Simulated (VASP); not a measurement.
# GaP (R-3m) in VASP: single point with r2SCAN

Aim: the single point of GaP with r2SCAN.

Program: VASP 6.6.1. These are calculated values, not measurements. Logs are shortened: lines on timing, memory, paths and dates and some standing lists are left out, and cuts for length are marked.

## (1) The cell of the first run

Symmetry: R-3m, No. 166, trigonal system. Conventional cell: a = 3.842 Å, b = 3.842 Å, c = 19.118 Å, α = 90.00°, β = 90.00°, γ = 120.00°. Within 3.1 Å of Ga (site symmetry 3m) lie 3 P at 2.38 Å and 1 Ga at 2.46 Å. Within 2.9 Å of P (site symmetry 3m) lie 1 P at 2.21 Å and 3 Ga at 2.38 Å.

## (2) Single point, r2SCAN

Input file POSCAR:

```
GaP
1.0
    1.9207506957      1.1089459296      6.3727671099
   -1.9207506957      1.1089459296      6.3727671099
    0.0000000000     -2.2178918641      6.3727671090
Ga P
2 2
Direct
    0.4357730664      0.4357730664      0.4357730664
    0.5642269336      0.5642269336      0.5642269336
    0.0576736945      0.0576736945      0.0576736945
    0.9423263055      0.9423263055      0.9423263055
```

Input file INCAR.step1:

```
PREC     = Accurate       # precision mode
ENCUT    = 550            # plane-wave cutoff, eV
ISMEAR   = 0              # smearing method
SIGMA    = 0.02           # smearing width, eV
LREAL    = False          # projectors in reciprocal space
LASPH    = True           # aspherical terms in the spheres
NELM     = 120            # most SCF steps
NBANDS   = 26             # bands
GGA      = PE             # functional
ALGO     = Normal         # electronic algorithm
EDIFF    = 1E-5           # SCF threshold, eV
LWAVE    = True           # write WAVECAR
LCHARG   = False          # write CHGCAR
GGA_COMPAT= False
```

Input file INCAR.step2:

```
PREC     = Accurate       # precision mode
ENCUT    = 550            # plane-wave cutoff, eV
EDIFF    = 1E-6           # SCF threshold, eV
ISMEAR   = 0              # smearing method
SIGMA    = 0.02           # smearing width, eV
LREAL    = False          # projectors in reciprocal space
LASPH    = True           # aspherical terms in the spheres
NELM     = 120            # most SCF steps
ALGO     = Normal         # electronic algorithm
ISIF     = 2              # what is computed and relaxed
LWAVE    = False          # write WAVECAR
LCHARG   = True           # write CHGCAR
METAGGA  = R2SCAN         # meta-GGA
LMIXTAU  = True         
LELF     = True           # ELF
LVHAR    = True         
NBANDS   = 26             # bands
ISTART   = 1            
GGA_COMPAT= False
```

Input file KPOINTS:

```
regular mesh
0
Gamma
  9 9 9
```

Potentials or basis: VASP PAW PBE potentials, release 64 (Ga_d, P).

Started as:

```
> cat potpaw_PBE.64/Ga_d/POTCAR potpaw_PBE.64/P/POTCAR > POTCAR
> cp INCAR.step1 INCAR
> mpirun -np 1 vasp_std > vasp.out
> cp INCAR.step2 INCAR
> mpirun -np 1 vasp_std > vasp.out
```

OUTCAR:

```text
PREC = Accurate
   ENCUT = 550
   EDIFF = 1E-6
   ISMEAR = 0
   LREAL = False
   LASPH = True
   NELM = 120
   ISIF = 2
   METAGGA = R2SCAN
   ISTART = 1

 ion  position               nearest neighbor table
   1  0.436  0.436  0.436-   3 2.38   3 2.38   3 2.38   2 2.46
   2  0.564  0.564  0.564-   4 2.38   4 2.38   4 2.38   1 2.46
   3  0.058  0.058  0.058-   4 2.21   1 2.38   1 2.38   1 2.38
   4  0.942  0.942  0.942-   3 2.21   2 2.38   2 2.38   2 2.38

  LATTYP: Found a trigonal (rhomboedric) cell.
 ALAT       =     6.7476814497
 COS(alpha) =     0.8379448451

  Lattice vectors:

 A1 = (   1.9207506957,   1.1089459296,   6.3727671099)
 A2 = (  -1.9207506957,   1.1089459296,   6.3727671099)
 A3 = (   0.0000000000,  -2.2178918641,   6.3727671090)

Analysis of symmetry for initial positions (statically):
=====================================================================
 Subroutine PRICEL returns:
 Original cell was already a primitive cell.

 Routine SETGRP: Setting up the symmetry group for a
 trigonal (rhombohedral) supercell.

 Subroutine GETGRP returns: Found 12 space group operations
 (whereof 12 operations were pure point group operations)
 out of a pool of 12 trial point group operations.

The static configuration has the point symmetry D_3d.

Analysis of symmetry for dynamics (positions and initial velocities):
=====================================================================
 Subroutine PRICEL returns:
 Original cell was already a primitive cell.

 Routine SETGRP: Setting up the symmetry group for a
 trigonal (rhombohedral) supercell.

 Subroutine GETGRP returns: Found 12 space group operations
 (whereof 12 operations were pure point group operations)
 out of a pool of 12 trial point group operations.

The dynamic configuration has the point symmetry D_3d.

 Subroutine INISYM returns: Found 12 space group operations
 (whereof 12 operations are pure point group operations),
 and found     1 'primitive' translations

----------------------------------------------------------------------------------------

                                     Primitive cell

  volume of cell :      81.4443

  direct lattice vectors                    reciprocal lattice vectors
     1.920750696  1.108945930  6.372767110     0.260314887  0.150292870  0.052305902
    -1.920750696  1.108945930  6.372767110    -0.260314887  0.150292870  0.052305902
     0.000000000 -2.217891864  6.372767109     0.000000000 -0.300585740  0.052305902

  length of vectors
     6.747681450  6.747681450  6.747681450     0.305102761  0.305102761  0.305102761

  position of ions in fractional coordinates (direct lattice)
     0.435773066  0.435773066  0.435773066
     0.564226934  0.564226934  0.564226934
     0.057673694  0.057673694  0.057673694
     0.942326306  0.942326306  0.942326306

  ion indices of the primitive-cell ions
   primitive index   ion index
                 1           1
                 2           2
                 3           3
                 4           4

----------------------------------------------------------------------------------------

 KPOINTS: regular mesh

Automatic generation of k-mesh.
 Grid dimensions read from file:
 generate k-points for:    9    9    9

 Generating k-lattice:

  Cartesian coordinates                     Fractional coordinates (reciprocal lattice)
     0.028923876  0.016699208  0.005811767     0.111111111  0.000000000  0.000000000
    -0.028923876  0.016699208  0.005811767     0.000000000  0.111111111  0.000000000
     0.000000000 -0.033398416  0.005811767     0.000000000  0.000000000  0.111111111

  Length of vectors
     0.033900307  0.033900307  0.033900307

  Shift w.r.t. Gamma in fractional coordinates (k-lattice)
     0.000000000  0.000000000  0.000000000

 Subroutine IBZKPT returns following result:
 ===========================================

 Found     85 irreducible k-points:

 Following reciprocal coordinates:
            Coordinates               Weight
  0.000000  0.000000  0.000000      1.000000
  0.111111  0.000000 -0.000000      6.000000
  0.222222  0.000000 -0.000000      6.000000
  0.333333  0.000000 -0.000000      6.000000
  0.444444  0.000000 -0.000000      6.000000
  0.111111  0.111111 -0.000000      6.000000
[... 16 lines left out ...]
 -0.333333  0.333333  0.000000      6.000000
  0.444444  0.444444 -0.000000      6.000000
 [... further k-points ...]
   k-points           NKPTS =     85   k-points in BZ     NKDIM =     85   number of bands    NBANDS=     26
   number of dos      NEDOS =    301   number of ions     NIONS =      4
   total plane-waves  NPLWV = 157464
   dimension x,y,z NGX =    54 NGY =   54 NGZ =   54
   dimension x,y,z NGXF=   108 NGYF=  108 NGZF=  108
   ions per type =               2   2
   NGX,Y,Z   is equivalent  to a cutoff of  13.30, 13.30, 13.30 a.u.
   NGXF,Y,Z  is equivalent  to a cutoff of  26.61, 26.61, 26.61 a.u.
 SYSTEM =  unknown system
   PREC   = accura    normal or accurate (medium, high low for compatibility)
   ISTART =      1    job   : 0-new  1-cont  2-samecut
   ICHARG =      0    charge: 1-file 2-atom 10-const
   ISPIN  =      1    spin polarized calculation?
   LNONCOLLINEAR =      F non collinear calculations
   LSORBIT =      F    spin-orbit coupling
   LASPH  =      T    aspherical Exc in radial PAW
   ENCUT  =  550.0 eV  40.42 Ry    6.36 a.u.  12.90 12.90 12.90*2*pi/ulx,y,z
   NELM   =    120;   NELMIN=  2; NELMDL=  0     # of ELM steps
   EDIFF  = 0.1E-05   stopping-criterion for ELM
   LREAL  =      F    real-space projection
   EDIFFG = 0.1E-04   stopping-criterion for IOM
   NSW    =      0    number of steps for IOM
   IBRION =     -1    ionic relax: 0-MD 1-quasi-New 2-CG
   NFREE  =      0    steps in history (QN), initial steepest desc. (CG)
   ISIF   =      2    stress and relaxation
   ISYM   =      2    0-nonsym 1-usesym 2-fastsym
   POTIM  = 0.5000    time-step for ionic-motion
   TEBEG  =    0.0;   TEEND  =   0.0 temperature during run
   PSTRESS=    0.0 pullay stress
   NELECT =      36.0000    total number of electrons
   NUPDOWN=      -1.0000    fix difference up-down
   EMIN   =  10.00;   EMAX   =-10.00  energy-range for DOS
   EFERMI =   0.00;   METHOD = LEGACY
   ISMEAR =     0;   SIGMA  =   0.02  broadening in eV -4-tet -1-fermi 0-gaus
   EFERMI_NEDOS =   21; number of points for ismear=-14 and -15
   IALGO  =     38    algorithm
   IMIX   =      4    mixing-type and parameters
     AMIX     =   0.40;   BMIX     =  1.00
     AMIX_MAG =   1.60;   BMIX_MAG =  1.00
  volume/ion in A,a.u.               =      20.36       137.40
  Fermi-wavevector in a.u.,A,eV,Ry     =   1.247064  2.356609 21.159357  1.555169
  Thomas-Fermi vector in A             =   2.381213
   LORBIT       =      0    0 simple, 1 ext, 2 COOP (PROOUT), +10 PAW based schemes
   METAGGA = R2SCAN    functional components
   LHFCALC =     F    Hartree Fock is set to
   AEXX    =    0.0000 exact exchange contribution
   IVDW    =     0    specifies the selected vdW correction
   LEPSILON=     F    determine dielectric tensor
   LRPA    =     F    only Hartree local field effects (RPA)
 non-spin polarized calculation
 Gauss-broadening in eV      SIGMA  =   0.02
  energy-cutoff  :      550.00
  volume of cell :       81.44
 maximum number of plane-waves:      2425
 NGX is ok and might be reduce to    54

 number of electron      36.0000002 magnetization

 Free energy of the ion-electron system (eV)
  ---------------------------------------------------
  ext. energy  EPLUGINS =         0.00000000
  ---------------------------------------------------
  free energy    TOTEN  =       -42.32983221 eV

  energy without entropy =      -42.32983221  energy(sigma->0) =      -42.32983221

 E-fermi :   4.8632     XC(G=0): -10.5273

 val. band max:        4.7584569348   @ k =   0.0000   0.0000   0.0000
 cond. band min:       5.8784854343   @ k =  -0.4444  -0.4444   0.1111
 fundamental gap:      1.1200284996
 Fermi energy:         4.8632095524

 k-point     1 :       0.0000    0.0000    0.0000
  band No.  band energies     occupation
      1     -10.4979      2.00000
      2     -10.3534      2.00000
      3     -10.3534      2.00000
      4     -10.3348      2.00000
      5     -10.3348      2.00000
      6     -10.2697      2.00000
[... 18 lines left out ...]
     25       9.5026      0.00000
     26      13.5962      0.00000

 k-point     2 :       0.1111    0.0000   -0.0000
  band No.  band energies     occupation
      1     -10.4953      2.00000
      2     -10.3746      2.00000
      3     -10.3516      2.00000
      4     -10.3446      2.00000
      5     -10.3288      2.00000
      6     -10.2724      2.00000
[... 18 lines left out ...]
     25       9.9557      0.00000
     26      13.3958      0.00000

 k-point     3 :       0.2222    0.0000   -0.0000
  band No.  band energies     occupation
      1     -10.4907      2.00000
      2     -10.4176      2.00000
      3     -10.3650      2.00000
      4     -10.3479      2.00000
      5     -10.3134      2.00000
      6     -10.2796      2.00000
[... 18 lines left out ...]
     25      11.0983      0.00000
     26      12.5445      0.00000

 k-point     4 :       0.3333    0.0000   -0.0000
  band No.  band energies     occupation
      1     -10.4918      2.00000
      2     -10.4517      2.00000
      3     -10.3826      2.00000
      4     -10.3452      2.00000
      5     -10.2961      2.00000
      6     -10.2881      2.00000
[... 18 lines left out ...]
     25      12.1274      0.00000
     26      12.5123      0.00000
[... 496 lines left out ...]
      1     -10.4882      2.00000
      2     -10.4480      2.00000
      3     -10.4117      2.00000
      4     -10.3415      2.00000
      5     -10.3159      2.00000
      6     -10.2647      2.00000
[... 18 lines left out ...]
     25      13.1121      0.00000
     26      13.9194      0.00000

 k-point    23 :      -0.3333    0.3333    0.0000
  band No.  band energies     occupation
      1     -10.4915      2.00000
      2     -10.4506      2.00000
      3     -10.4093      2.00000
      4     -10.3308      2.00000
      5     -10.3294      2.00000
      6     -10.2533      2.00000
[... 18 lines left out ...]
     25      12.7732      0.00000
     26      13.0723      0.00000

 k-point    24 :       0.4444    0.4444   -0.0000
  band No.  band energies     occupation
      1     -10.4928      2.00000
      2     -10.4363      2.00000
      3     -10.4180      2.00000
      4     -10.3502      2.00000
      5     -10.2942      2.00000
      6     -10.2831      2.00000
[... 18 lines left out ...]
     25      14.2373      0.00000
     26      15.1287      0.00000

 [... further k-points ...]
[... 5 lines left out ...]
  --------------------------------------------------------------------------------------
  -------------------------------------------------------------------------------------
  Total       -0.0181119     -0.0181119     -0.1577990      0.0000000      0.0000000     -0.0000000
  in kB       -0.3562987     -0.3562987     -3.1042323      0.0000000      0.0000000     -0.0000000
  external PRESSURE =      -1.2722766 kB  Pullay stress =       0.0000000 kB

 VOLUME and BASIS-vectors are now :
 -----------------------------------------------------------------------------
  energy-cutoff  :      550.00
  volume of cell :       81.44
      direct lattice vectors                 reciprocal lattice vectors
     1.920750696  1.108945930  6.372767110     0.260314887  0.150292870  0.052305902
    -1.920750696  1.108945930  6.372767110    -0.260314887  0.150292870  0.052305902
     0.000000000 -2.217891864  6.372767109     0.000000000 -0.300585740  0.052305902

 POSITION                                       TOTAL-FORCE (eV/Angst)
 -----------------------------------------------------------------------------------
      0.00000     -0.00000      8.33124         0.000000      0.000000     -0.005711
      0.00000     -0.00000     10.78706         0.000000     -0.000000      0.005711
      0.00000     -0.00000      1.10262         0.000000      0.000000     -0.066902
      0.00000     -0.00000     18.01568         0.000000     -0.000000      0.066902
 -----------------------------------------------------------------------------------
    total drift:                               -0.000000      0.000000      0.000000

  FREE ENERGIE OF THE ION-ELECTRON SYSTEM (eV)
  ---------------------------------------------------
  free  energy   TOTEN  =       -42.3298322149 eV

  energy  without entropy=      -42.3298322149  energy(sigma->0) =      -42.32983221
```

Wall time 47 min (1 thread of Oxide Virtual Turin-like, shared host); peak memory 0.5 GiB.

Results:

```yaml
Free_energy: -42.3298 eV
Pressure: -0.1 GPa
Largest_force: 0.067 eV/Å
Band_gap_on_the_k_mesh: 1.12 eV (least direct gap 1.59 eV)
```

Forces on the atoms (eV/Å):
```
Ga   0.000  0.000 -0.006
Ga   0.000  0.000  0.006
P    0.000  0.000 -0.067
P    0.000  0.000  0.067
```

Stress tensor (GPa, compression positive):
```
-0.04  0.00  0.00
 0.00 -0.04  0.00
 0.00  0.00 -0.31
```

Caveat: the PAW data sets were made with another functional, which shifts forces and pressure a little.
